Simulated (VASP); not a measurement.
# Ge (I4_1/amd) in VASP: notebook

Ge is run at these levels: PBEsol; tasks: single point.

Program: VASP 6.6.1. These are calculated values, not measurements. Logs are shortened: lines on timing, memory, paths and dates and some standing lists are left out, and cuts for length are marked.

### 1 The cell of the first run

Symmetry: I4_1/amd, No. 141, tetragonal system. Conventional cell: a = 4.082 Å, b = 4.082 Å, c = 5.601 Å, α = 90.00°, β = 90.00°, γ = 90.00°. Within 3.3 Å of Ge (site symmetry -4m2) lie 4 Ge at 2.48 Å.

### 2 Single point, PBEsol (strained cell)

Input file INCAR:

```
PREC = Accurate ; ENCUT = 500
EDIFF = 1E-6 ; ISMEAR = 0
SIGMA = 0.1 ; LREAL = F
LASPH = T ; NELM = 120
ALGO = Normal ; ISIF = 2
LWAVE = F ; LCHARG = F
GGA = PS ; NBANDS = 21
GGA_COMPAT = F
```

Input file KPOINTS:

```
Automatic mesh
0
Gamma
  10 10 10
```

Input file POSCAR:

```
Ge
1.0
    0.0000000000      2.8861091025      2.8005854711
    2.8861091025      0.0000000000      2.8005854711
    2.8861091025      2.8861091025      0.0000000000
Ge
2
Direct
    0.0000000000      0.0000000000      0.0000000000
    0.2500000000      0.2500000000      0.2500000000
```

Potentials or basis: VASP PAW PBE potentials, release 64 (Ge_d).

Launch:

```console
$ cat potpaw_PBE.64/Ge_d/POTCAR > POTCAR
$ mpirun -np 1 vasp_std > vasp.out
```

OUTCAR:

```text
PREC = Accurate
   ENCUT = 500
   EDIFF = 1E-6
   ISMEAR = 0
   LREAL = F
   LASPH = T
   NELM = 120
   ISIF = 2
   GGA = PS

 ion  position               nearest neighbor table
   1  0.000  0.000  0.000-   2 2.48   2 2.48   2 2.48   2 2.48
   2  0.250  0.250  0.250-   1 2.48   1 2.48   1 2.48   1 2.48

  LATTYP: Found a body centered tetragonal cell.
 ALAT       =     4.0815746352
 C/A-ratio  =     1.3723063873

  Lattice vectors:

 A1 = (   0.0000000000,  -2.8861091025,  -2.8005854711)
 A2 = (   0.0000000000,   2.8861091025,  -2.8005854711)
 A3 = (   2.8861091025,   0.0000000000,   2.8005854711)

Analysis of symmetry for initial positions (statically):
=====================================================================
 Subroutine PRICEL returns:
 Original cell was already a primitive cell.

 Routine SETGRP: Setting up the symmetry group for a
 body centered tetragonal supercell.

 Subroutine GETGRP returns: Found 16 space group operations
 (whereof  8 operations were pure point group operations)
 out of a pool of 16 trial point group operations.

The static configuration has the point symmetry D_2d.
 The point group associated with its full space group is D_4h.

Analysis of symmetry for dynamics (positions and initial velocities):
=====================================================================
 Subroutine PRICEL returns:
 Original cell was already a primitive cell.

 Routine SETGRP: Setting up the symmetry group for a
 body centered tetragonal supercell.

 Subroutine GETGRP returns: Found 16 space group operations
 (whereof  8 operations were pure point group operations)
 out of a pool of 16 trial point group operations.

The dynamic configuration has the point symmetry D_2d.
 The point group associated with its full space group is D_4h.

 Subroutine INISYM returns: Found 16 space group operations
 (whereof  8 operations are pure point group operations),
 and found     1 'primitive' translations

----------------------------------------------------------------------------------------

                                     Primitive cell

  volume of cell :      46.6557

  direct lattice vectors                    reciprocal lattice vectors
     0.000000000  2.886109102  2.800585471    -0.173243624  0.173243624  0.178534098
     2.886109102  0.000000000  2.800585471     0.173243624 -0.173243624  0.178534098
     2.886109102  2.886109102  0.000000000     0.173243624  0.173243624 -0.178534098

  length of vectors
     4.021555014  4.021555014  4.081574635     0.303151992  0.303151992  0.303151992

  position of ions in fractional coordinates (direct lattice)
     0.000000000  0.000000000  0.000000000
     0.250000000  0.250000000  0.250000000

  ion indices of the primitive-cell ions
   primitive index   ion index
                 1           1
                 2           2

----------------------------------------------------------------------------------------

 KPOINTS: Automatic mesh

Automatic generation of k-mesh.
 Grid dimensions read from file:
 generate k-points for:   10   10   10

 Generating k-lattice:

  Cartesian coordinates                     Fractional coordinates (reciprocal lattice)
    -0.017324362  0.017324362  0.017853410     0.100000000  0.000000000  0.000000000
     0.017324362 -0.017324362  0.017853410     0.000000000  0.100000000  0.000000000
     0.017324362  0.017324362 -0.017853410    -0.000000000 -0.000000000  0.100000000

  Length of vectors
     0.030315199  0.030315199  0.030315199

  Shift w.r.t. Gamma in fractional coordinates (k-lattice)
     0.000000000  0.000000000  0.000000000

 Subroutine IBZKPT returns following result:
 ===========================================

 Found    102 irreducible k-points:

 Following reciprocal coordinates:
            Coordinates               Weight
  0.000000  0.000000  0.000000      1.000000
  0.100000  0.000000  0.000000      8.000000
  0.200000  0.000000  0.000000      8.000000
  0.300000  0.000000  0.000000      8.000000
  0.400000  0.000000  0.000000      8.000000
  0.500000  0.000000  0.000000      4.000000
[... 16 lines left out ...]
  0.300000  0.300000  0.000000      2.000000
  0.400000  0.300000  0.000000      8.000000
 [... further k-points ...]
   k-points           NKPTS =    102   k-points in BZ     NKDIM =    102   number of bands    NBANDS=     21
   number of dos      NEDOS =    301   number of ions     NIONS =      2
   total plane-waves  NPLWV =  27000
   dimension x,y,z NGX =    30 NGY =   30 NGZ =   30
   dimension x,y,z NGXF=    60 NGYF=   60 NGZF=   60
   ions per type =               2
   NGX,Y,Z   is equivalent  to a cutoff of  12.40, 12.40, 12.22 a.u.
   NGXF,Y,Z  is equivalent  to a cutoff of  24.80, 24.80, 24.44 a.u.
 SYSTEM =  unknown system
   PREC   = accura    normal or accurate (medium, high low for compatibility)
   ISTART =      0    job   : 0-new  1-cont  2-samecut
   ICHARG =      2    charge: 1-file 2-atom 10-const
   ISPIN  =      1    spin polarized calculation?
   LNONCOLLINEAR =      F non collinear calculations
   LSORBIT =      F    spin-orbit coupling
   LASPH  =      T    aspherical Exc in radial PAW
   ENCUT  =  500.0 eV  36.75 Ry    6.06 a.u.   7.33  7.33  7.44*2*pi/ulx,y,z
   NELM   =    120;   NELMIN=  2; NELMDL= -5     # of ELM steps
   EDIFF  = 0.1E-05   stopping-criterion for ELM
   LREAL  =      F    real-space projection
   EDIFFG = 0.1E-04   stopping-criterion for IOM
   NSW    =      0    number of steps for IOM
   IBRION =     -1    ionic relax: 0-MD 1-quasi-New 2-CG
   NFREE  =      0    steps in history (QN), initial steepest desc. (CG)
   ISIF   =      2    stress and relaxation
   ISYM   =      2    0-nonsym 1-usesym 2-fastsym
   POTIM  = 0.5000    time-step for ionic-motion
   TEBEG  =    0.0;   TEEND  =   0.0 temperature during run
   PSTRESS=    0.0 pullay stress
   NELECT =      28.0000    total number of electrons
   NUPDOWN=      -1.0000    fix difference up-down
   EMIN   =  10.00;   EMAX   =-10.00  energy-range for DOS
   EFERMI =   0.00;   METHOD = LEGACY
   ISMEAR =     0;   SIGMA  =   0.10  broadening in eV -4-tet -1-fermi 0-gaus
   EFERMI_NEDOS =   21; number of points for ismear=-14 and -15
   IALGO  =     38    algorithm
   IMIX   =      4    mixing-type and parameters
     AMIX     =   0.40;   BMIX     =  1.00
     AMIX_MAG =   1.60;   BMIX_MAG =  1.00
  volume/ion in A,a.u.               =      23.33       157.42
  Fermi-wavevector in a.u.,A,eV,Ry     =   1.380891  2.609506 25.944405  1.906860
  Thomas-Fermi vector in A             =   2.505726
   LORBIT       =      0    0 simple, 1 ext, 2 COOP (PROOUT), +10 PAW based schemes
   GGA     = PS    functional components
   LHFCALC =     F    Hartree Fock is set to
   AEXX    =    0.0000 exact exchange contribution
   IVDW    =     0    specifies the selected vdW correction
   LEPSILON=     F    determine dielectric tensor
   LRPA    =     F    only Hartree local field effects (RPA)
 non-spin polarized calculation
 Gauss-broadening in eV      SIGMA  =   0.10
  energy-cutoff  :      500.00
  volume of cell :       46.66
 maximum number of plane-waves:      1219
 NGX is ok and might be reduce to    30

 number of electron      28.0000007 magnetization

 Free energy of the ion-electron system (eV)
  ---------------------------------------------------
  ext. energy  EPLUGINS =         0.00000000
  ---------------------------------------------------
  free energy    TOTEN  =        -9.86119064 eV

  energy without entropy =       -9.86066524  energy(sigma->0) =       -9.86092794

 E-fermi :   4.5420     XC(G=0):  -9.9882

 val. band max:        4.5017857852   @ k =   0.0000   0.0000   0.0000
 cond. band min:       4.5929093337   @ k =   0.5000   0.0000   0.0000
 fundamental gap:      0.0911235484
 Fermi energy:         4.5419962423

 k-point     1 :       0.0000    0.0000    0.0000
  band No.  band energies     occupation
      1     -20.1518      2.00000
      2     -20.1451      2.00000
      3     -20.1451      2.00000
      4     -20.1141      2.00000
      5     -20.1120      2.00000
      6     -19.9213      2.00000
[... 13 lines left out ...]
     20      13.6809      0.00000
     21      14.2327      0.00000

 k-point     2 :       0.1000    0.0000    0.0000
  band No.  band energies     occupation
      1     -20.1554      2.00000
      2     -20.1504      2.00000
      3     -20.1453      2.00000
      4     -20.1065      2.00000
      5     -20.1049      2.00000
      6     -19.9286      2.00000
[... 13 lines left out ...]
     20      13.0328      0.00000
     21      13.4244      0.00000

 k-point     3 :       0.2000    0.0000    0.0000
  band No.  band energies     occupation
      1     -20.1635      2.00000
      2     -20.1583      2.00000
      3     -20.1419      2.00000
      4     -20.0930      2.00000
      5     -20.0920      2.00000
      6     -19.9404      2.00000
[... 13 lines left out ...]
     20      12.6260      0.00000
     21      12.9127      0.00000

 k-point     4 :       0.3000    0.0000    0.0000
  band No.  band energies     occupation
      1     -20.1697      2.00000
      2     -20.1634      2.00000
      3     -20.1370      2.00000
      4     -20.0818      2.00000
      5     -20.0814      2.00000
      6     -19.9493      2.00000
[... 13 lines left out ...]
     20      13.1010      0.00000
     21      13.1622      0.00000

 k-point     5 :       0.4000    0.0000    0.0000
  band No.  band energies     occupation
      1     -20.1729      2.00000
      2     -20.1657      2.00000
      3     -20.1328      2.00000
      4     -20.0756      2.00000
      5     -20.0755      2.00000
      6     -19.9540      2.00000
[... 13 lines left out ...]
     20      14.2609      0.00000
     21      14.3903      0.00000

 k-point     6 :       0.5000    0.0000    0.0000
  band No.  band energies     occupation
      1     -20.1739      2.00000
      2     -20.1663      2.00000
      3     -20.1312      2.00000
      4     -20.0739      2.00000
      5     -20.0738      2.00000
      6     -19.9553      2.00000
[... 13 lines left out ...]
     20      15.1856      0.00000
     21      15.5251      0.00000

 k-point     7 :       0.1000    0.1000    0.0000
  band No.  band energies     occupation
      1     -20.1545      2.00000
      2     -20.1482      2.00000
      3     -20.1482      2.00000
      4     -20.1086      2.00000
      5     -20.0996      2.00000
      6     -19.9363      2.00000
[... 13 lines left out ...]
     20      12.6567      0.00000
     21      13.8550      0.00000
[... 291 lines left out ...]
      1     -20.1907      2.00000
      2     -20.1731      2.00000
      3     -20.1026      2.00000
      4     -20.0618      2.00000
      5     -20.0485      2.00000
      6     -19.9739      2.00000
[... 13 lines left out ...]
     20      13.8238      0.00000
     21      15.3516      0.00000

 k-point    21 :      -0.3000    0.2000    0.0000
  band No.  band energies     occupation
      1     -20.1871      2.00000
      2     -20.1739      2.00000
      3     -20.1089      2.00000
      4     -20.0734      2.00000
      5     -20.0494      2.00000
      6     -19.9749      2.00000
[... 13 lines left out ...]
     20      13.5055      0.00000
     21      15.7415      0.00000

 k-point    22 :      -0.2000    0.2000    0.0000
  band No.  band energies     occupation
      1     -20.1784      2.00000
      2     -20.1716      2.00000
      3     -20.1247      2.00000
      4     -20.0809      2.00000
      5     -20.0614      2.00000
      6     -19.9667      2.00000
[... 13 lines left out ...]
     20      14.2148      0.00000
     21      14.5643      0.00000

 k-point    23 :       0.3000    0.3000    0.0000
  band No.  band energies     occupation
      1     -20.1649      2.00000
      2     -20.1649      2.00000
      3     -20.1440      2.00000
      4     -20.0684      2.00000
      5     -20.0360      2.00000
      6     -20.0126      2.00000
[... 13 lines left out ...]
     20      15.2516      0.00000
     21      15.6752      0.00000

 k-point    24 :       0.4000    0.3000    0.0000
  band No.  band energies     occupation
      1     -20.1752      2.00000
      2     -20.1690      2.00000
      3     -20.1272      2.00000
      4     -20.0540      2.00000
      5     -20.0290      2.00000
      6     -20.0205      2.00000
[... 13 lines left out ...]
     20      16.0773      0.00000
     21      16.1025      0.00000

 [... further k-points ...]
[... 5 lines left out ...]
  --------------------------------------------------------------------------------------
  -------------------------------------------------------------------------------------
  Total       -0.7114413     -0.7114413     -0.1367618      0.0000000      0.0000000      0.0000000
  in kB      -24.4312293    -24.4312293     -4.6964659      0.0000000      0.0000000      0.0000000
  external PRESSURE =     -17.8529748 kB  Pullay stress =       0.0000000 kB

 VOLUME and BASIS-vectors are now :
 -----------------------------------------------------------------------------
  energy-cutoff  :      500.00
  volume of cell :       46.66
      direct lattice vectors                 reciprocal lattice vectors
     0.000000000  2.886109102  2.800585471    -0.173243624  0.173243624  0.178534098
     2.886109102  0.000000000  2.800585471     0.173243624 -0.173243624  0.178534098
     2.886109102  2.886109102  0.000000000     0.173243624  0.173243624 -0.178534098

 POSITION                                       TOTAL-FORCE (eV/Angst)
 -----------------------------------------------------------------------------------
      0.00000      0.00000      0.00000         0.000000      0.000000     -0.000000
      1.44305      1.44305      1.40029         0.000000      0.000000      0.000000
 -----------------------------------------------------------------------------------
    total drift:                                0.000000      0.000000      0.000000

  FREE ENERGIE OF THE ION-ELECTRON SYSTEM (eV)
  ---------------------------------------------------
  free  energy   TOTEN  =        -9.8611906421 eV

  energy  without entropy=       -9.8606652426  energy(sigma->0) =       -9.86092794
```

It took 1.9 min on 1 thread of Intel Xeon (Emerald Rapids), shared host; peak memory 0.21 GiB.

Results:

```
Free energy            : -9.8612 eV
Pressure               : -1.8 GPa
Band gap on the k mesh : 0.09 eV (least direct gap 0.22 eV)
```

Caveat: the cell differs from its parent crystal (strained cell); the PAW data sets were made with another functional, which shifts forces and pressure a little. A k mesh can miss the band edges.

(Part 1 of 2 ends here.)
